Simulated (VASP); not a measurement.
Wanted: the native input for a VASP 6.6.1 run.

| Quantity | Value |
| --- | --- |
| Task | single point |
| Functional | PBEsol |
| Potentials or basis | VASP PAW PBE potentials, release 64 (Mo_sv, S) |
| Cutoff | 520 eV |
| k mesh | 12 × 12 × 2 |
| Occupations | gaussian, width 0.02 eV |
| Spin | no spin polarisation |
| Dipole correction | no |
| Further INCAR settings | ALGO = Normal; EDIFF = 1e-06; NBANDS = 49 |

The structure of MoS2 lies in POSCAR:

```
MoS2
1.0
    3.1430697402      0.0000000000      0.0000000000
   -1.5715348701      2.7219782409      0.0000000000
    0.1885517846      0.0000000000     18.8551784641
Mo S
3 6
Direct
    0.0000101239      0.0000290479      0.0002318060
    0.6666767905      0.3333623813      0.3335651393
    0.3333434572      0.6666957146      0.6668984726
    0.3379344822      0.6666560728      0.2509161051
    0.6620553939      0.3333148793      0.0828510889
    0.0046011489     -0.0000105939      0.5842494384
    0.3287220606      0.6666482126      0.4161844222
    0.6712678156      0.3333227394      0.9175827718
   -0.0046112728     -0.0000184540      0.7495177556
```

This cell differs from its parent crystal: shear of c along a, cell held: +1.0 %, then relaxed in part.

The input as run:

INCAR

```
SYSTEM = MoS2
PREC     = Accurate       ! precision mode
ENCUT    = 520            ! plane-wave cutoff, eV
EDIFF    = 1E-6           ! SCF threshold, eV
ISMEAR   = 0              ! smearing method
SIGMA    = 0.02           ! smearing width, eV
LREAL    = .False.        ! projectors in reciprocal space
LASPH    = .True.         ! aspherical terms in the spheres
NELM     = 80             ! most SCF steps
ALGO     = Normal         ! electronic algorithm
ISIF     = 2              ! what is computed and relaxed
LWAVE    = .False.        ! write WAVECAR
LCHARG   = .False.        ! write CHGCAR
GGA      = PS             ! functional
NBANDS   = 49             ! bands
KPAR     = 4
```

KPOINTS

```
regular mesh
0
Gamma
  12 12 2
  0 0 0
```

Potentials or basis: VASP PAW PBE potentials, release 64 (Mo_sv, S).

Command:

```sh
$ cat potpaw_PBE.64/Mo_sv/POTCAR potpaw_PBE.64/S/POTCAR > POTCAR
$ mpirun -np 4 vasp_std > vasp.out
```

Results of the run:

The pressure is 0.0 GPa. The largest force is 0.007 eV/Å and the band gap on the k mesh is 1.02 eV.

Caveat: the cell differs from its parent crystal (shear of c along a, cell held: +1.0 %, then relaxed in part); the PAW data sets were made with another functional, which shifts forces and pressure a little.

Wall time 4.8 min on 4 MPI ranks on Intel(R) Xeon(R) Platinum 8259CL CPU @ 2.50GHz (Skylake/Cascade Lake) (shared host), peak memory 0.87 GiB a rank.
